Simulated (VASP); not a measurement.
# Mo (P1) in VASP: single point with PBEsol

Aim: the single point of Mo with PBEsol.

Everything below comes from runs of VASP 6.6.1. Logs are shortened: lines on timing, memory, paths and dates and some standing lists are left out, and cuts for length are marked.

## Step 1: The cell of the first run

The typed cell holds 8 atoms: a = 4.984 Å, b = 5.485 Å, c = 5.485 Å, α = 120.00°, β = 90.00°, γ = 90.00°.

## Step 2: Single point, PBEsol (atom 8 moved 0.75 Å)

File INCAR:

```
PREC = Accurate
ENCUT = 500
EDIFF = 1E-6
ISMEAR = 0
SIGMA = 0.15
LREAL = False
LASPH = True
NELM = 120
ALGO = Normal
ISIF = 2
LWAVE = False
LCHARG = False
GGA = PS
NBANDS = 66
GGA_COMPAT = False
```

File KPOINTS:

```
Automatic mesh
0
Gamma
  8 6 6
```

File POSCAR:

```
Mo
1.0
    0.0000000000      0.0000000000     -4.9841421507
    5.4846708493      0.0000000000      0.0000000000
   -2.7423354246     -4.7498642869      0.0000000000
Mo
8
Direct
    0.2607866609      0.0018342045     -0.0129957003
    0.7607866609      0.0018342045     -0.0129957003
    0.2607866609      0.5018342045     -0.0129957003
    0.7607866609      0.5018342045     -0.0129957003
    0.2607866609      0.0018342045      0.4870042997
    0.7607866609      0.0018342045      0.4870042997
    0.2607866609      0.5018342045      0.4870042997
    0.6744933734      0.4871605685      0.5909699020
```

Potentials or basis: VASP PAW PBE potentials, release 64 (Mo_sv).

Launch:

```console
cat potpaw_PBE.64/Mo_sv/POTCAR > POTCAR
mpirun -np 1 vasp_std > vasp.out
```

OUTCAR:

```text
PREC = Accurate
   ENCUT = 500
   EDIFF = 1E-6
   ISMEAR = 0
   LREAL = False
   LASPH = True
   NELM = 120
   ISIF = 2
   GGA = PS

 ion  position               nearest neighbor table
   1  0.261  0.002  0.987-   2 2.49   2 2.49   5 2.74   5 2.74   3 2.74   3 2.74   7 2.74   7 2.74
                             8 3.29
   2  0.761  0.002  0.987-   1 2.49   1 2.49   8 2.60   6 2.74   6 2.74   4 2.74   4 2.74   8 3.07

   3  0.261  0.502  0.987-   4 2.49   4 2.49   7 2.74   7 2.74   1 2.74   1 2.74   5 2.74   5 2.74
                             8 2.97
   4  0.761  0.502  0.987-   8 2.18   3 2.49   3 2.49   2 2.74   2 2.74   6 2.74   6 2.74   8 3.38
[... 7 lines left out ...]
   8  0.674  0.487  0.591-   7 2.15   4 2.18   6 2.47   2 2.60   3 2.97   7 2.99   2 3.07   6 3.18
                             5 3.19   1 3.29   4 3.38

  LATTYP: Found a hexagonal cell.
 ALAT       =     5.4846708493
 C/A-ratio  =     0.9087404309

  Lattice vectors:

 A1 = (   5.4846708493,   0.0000000000,   0.0000000000)
 A2 = (  -2.7423354246,  -4.7498642869,   0.0000000000)
 A3 = (   0.0000000000,   0.0000000000,  -4.9841421507)

Analysis of symmetry for initial positions (statically):
=====================================================================
 Subroutine PRICEL returns:
 Original cell was already a primitive cell.

 Routine SETGRP: Setting up the symmetry group for a
 hexagonal supercell.

 Subroutine GETGRP returns: Found  1 space group operations
 (whereof  1 operations were pure point group operations)
 out of a pool of 24 trial point group operations.

The static configuration has the point symmetry C_1 .

Analysis of symmetry for dynamics (positions and initial velocities):
=====================================================================
 Subroutine PRICEL returns:
 Original cell was already a primitive cell.

 Routine SETGRP: Setting up the symmetry group for a
 hexagonal supercell.

 Subroutine GETGRP returns: Found  1 space group operations
 (whereof  1 operations were pure point group operations)
 out of a pool of 24 trial point group operations.

The dynamic configuration has the point symmetry C_1 .

 Subroutine INISYM returns: Found  1 space group operations
 (whereof  1 operations are pure point group operations),
 and found     1 'primitive' translations

[... 105 lines left out ...]
   NELM   =    120;   NELMIN=  2; NELMDL= -5     # of ELM steps
   EDIFF  = 0.1E-05   stopping-criterion for ELM
   LREAL  =      F    real-space projection
   EDIFFG = 0.1E-04   stopping-criterion for IOM
   NSW    =      0    number of steps for IOM
   IBRION =     -1    ionic relax: 0-MD 1-quasi-New 2-CG
   NFREE  =      0    steps in history (QN), initial steepest desc. (CG)
   ISIF   =      2    stress and relaxation
   ISYM   =      2    0-nonsym 1-usesym 2-fastsym
   POTIM  = 0.5000    time-step for ionic-motion
   TEBEG  =    0.0;   TEEND  =   0.0 temperature during run
   PSTRESS=    0.0 pullay stress
   NELECT =     112.0000    total number of electrons
   NUPDOWN=      -1.0000    fix difference up-down
   EMIN   =  10.00;   EMAX   =-10.00  energy-range for DOS
   EFERMI =   0.00;   METHOD = LEGACY
   ISMEAR =     0;   SIGMA  =   0.15  broadening in eV -4-tet -1-fermi 0-gaus
   EFERMI_NEDOS =   21; number of points for ismear=-14 and -15
   IALGO  =     38    algorithm
   IMIX   =      4    mixing-type and parameters
     AMIX     =   0.40;   BMIX     =  1.00
     AMIX_MAG =   1.60;   BMIX_MAG =  1.00
  volume/ion in A,a.u.               =      16.23       109.53
  Fermi-wavevector in a.u.,A,eV,Ry     =   1.558380  2.944912 33.042416  2.428549
  Thomas-Fermi vector in A             =   2.661893
   LORBIT       =      0    0 simple, 1 ext, 2 COOP (PROOUT), +10 PAW based schemes
   GGA     = PS    functional components
   LHFCALC =     F    Hartree Fock is set to
   AEXX    =    0.0000 exact exchange contribution
   IVDW    =     0    specifies the selected vdW correction
   LEPSILON=     F    determine dielectric tensor
   LRPA    =     F    only Hartree local field effects (RPA)
 non-spin polarized calculation
 Gauss-broadening in eV      SIGMA  =   0.15
  energy-cutoff  :      500.00
  volume of cell :      129.84
 maximum number of plane-waves:      3324
   NGX = 19   NGY = 19   NGZ = 19

 number of electron     112.0000015 magnetization

 Free energy of the ion-electron system (eV)
  ---------------------------------------------------
  ext. energy  EPLUGINS =         0.00000000
  ---------------------------------------------------
  free energy    TOTEN  =       -85.08286385 eV

  energy without entropy =      -84.99374359  energy(sigma->0) =      -85.03830372

 E-fermi :  11.6762     XC(G=0): -13.1676

 val. band max:       11.6758156602   @ k =   0.5000  -0.3333   0.5000
 cond. band min:      11.6785660501   @ k =   0.5000   0.0000   0.3333
 fundamental gap:      0.0027503899
 Fermi energy:        11.6762411647

 k-point     1 :       0.0000    0.0000    0.0000
  band No.  band energies     occupation
      1     -49.3812      2.00000
      2     -49.0730      2.00000
      3     -49.0184      2.00000
      4     -48.9740      2.00000
      5     -48.9259      2.00000
      6     -48.7346      2.00000
[... 1645 lines left out ...]
     65      13.9044      0.00000
     66      14.1536      0.00000

 [... further k-points ...]
[... 5 lines left out ...]
  --------------------------------------------------------------------------------------
  -------------------------------------------------------------------------------------
  Total        8.8408958     10.5774486     10.6341553      0.7472475      5.3139849      3.8405203
  in kB      109.0899306    130.5176711    131.2173891      9.2204659     65.5705320     47.3890993
  external PRESSURE =     123.6083302 kB  Pullay stress =       0.0000000 kB

 VOLUME and BASIS-vectors are now :
 -----------------------------------------------------------------------------
  energy-cutoff  :      500.00
  volume of cell :      129.84
      direct lattice vectors                 reciprocal lattice vectors
     0.000000000  0.000000000 -4.984142151     0.000000000  0.000000000 -0.200636332
     5.484670849  0.000000000  0.000000000     0.182326347 -0.105266165  0.000000000
    -2.742335425 -4.749864287  0.000000000     0.000000000 -0.210532331  0.000000000

 POSITION                                       TOTAL-FORCE (eV/Angst)
 -----------------------------------------------------------------------------------
     -2.69664     -4.68814     -1.29980         0.131553      0.191269     -0.215280
     -2.69664     -4.68814     -3.79187         1.410701     -1.058792     -0.614976
      0.04570     -4.68814     -1.29980         0.108796      0.114019     -0.566759
      0.04570     -4.68814     -3.79187        -2.936489     -5.652849     -1.067457
     -1.32547     -2.31320     -1.29980         0.133307      0.164165     -0.321223
     -1.32547     -2.31320     -3.79187        -2.647451      0.859353     -0.685809
      1.41687     -2.31320     -1.29980         0.847016      1.140994      5.862866
      1.05128     -2.80703     -3.36177         2.952567      4.241841     -2.391361
 -----------------------------------------------------------------------------------
    total drift:                               -0.000817      0.000028      0.001022

  FREE ENERGIE OF THE ION-ELECTRON SYSTEM (eV)
  ---------------------------------------------------
  free  energy   TOTEN  =       -85.0828638459 eV

  energy  without entropy=      -84.9937435904  energy(sigma->0) =      -85.03830372
```

stdout:

```text
POSCAR found type information on POSCAR Mo
 POSCAR found :  1 types and       8 ions
 scaLAPACK will be used
 -----------------------------------------------------------------------------
|                                                                             |
|                                                                             |
|     You enforced a specific xc type in the INCAR file but a different       |
|     I HOPE YOU KNOW WHAT YOU ARE DOING!                                     |
|                                                                             |
 -----------------------------------------------------------------------------

 LDA part: xc-table for (Slater+PW92), standard interpolation
 POSCAR, INCAR and KPOINTS ok, starting setup
 FFT: planning ... GRIDC
 FFT: planning ... GRID_SOFT
 FFT: planning ... GRID
 WAVECAR not read
 entering main loop
```

Wall time 26 min (1 thread of AMD EPYC (Zen 4), shared host); peak memory 0.75 GiB.

Results:

| Property | Result |
| --- | --- |
| Free energy | -85.0829 eV |
| Pressure | 12.4 GPa |
| Largest force | 6.459 eV/Å |
| Band gap on the k mesh | zero (bands 56 and 57 overlap by 0.95 eV) |

Forces in eV/Å, atoms in the order of the input:
```
Mo   0.132  0.191 -0.215
Mo   1.411 -1.059 -0.615
Mo   0.109  0.114 -0.567
Mo  -2.936 -5.653 -1.067
Mo   0.133  0.164 -0.321
Mo  -2.647  0.859 -0.686
Mo   0.847  1.141  5.863
Mo   2.953  4.242 -2.391
```

Levels at points of the mesh, in eV from the Fermi level:
```tsv
k point	band 53	band 54	band 55	band 56	band 57	band 58	band 59	band 60
(0.00, 0.00, 0.00)	-0.20	0.20	0.27	0.61	0.79	0.81	1.03	1.27
(0.50, 0.00, 0.00)	-0.09	-0.05	0.21	0.31	0.36	0.40	0.94	1.07
(0.00, 0.50, 0.00)	-1.35	-0.78	-0.43	-0.14	0.25	0.28	0.65	0.86
(0.00, 0.00, 0.50)	-1.23	-0.88	-0.43	-0.30	0.12	0.34	0.49	0.67
(0.00, 0.50, 0.50)	-1.16	-0.95	-0.46	-0.29	0.04	0.32	0.36	0.65
(0.50, 0.50, 0.00)	-0.64	-0.46	-0.25	-0.16	0.03	0.18	0.37	0.44
(0.50, 0.00, 0.50)	-0.69	-0.49	-0.39	-0.16	-0.09	0.14	0.38	0.56
(0.50, 0.50, 0.50)	-0.71	-0.50	-0.45	-0.21	-0.12	0.16	0.37	0.53
```

Caveat: the cell differs from its parent crystal (atom 8 moved 0.75 Å); the cell stands under pressure; the PAW data sets were made with another functional, which shifts forces and pressure a little.
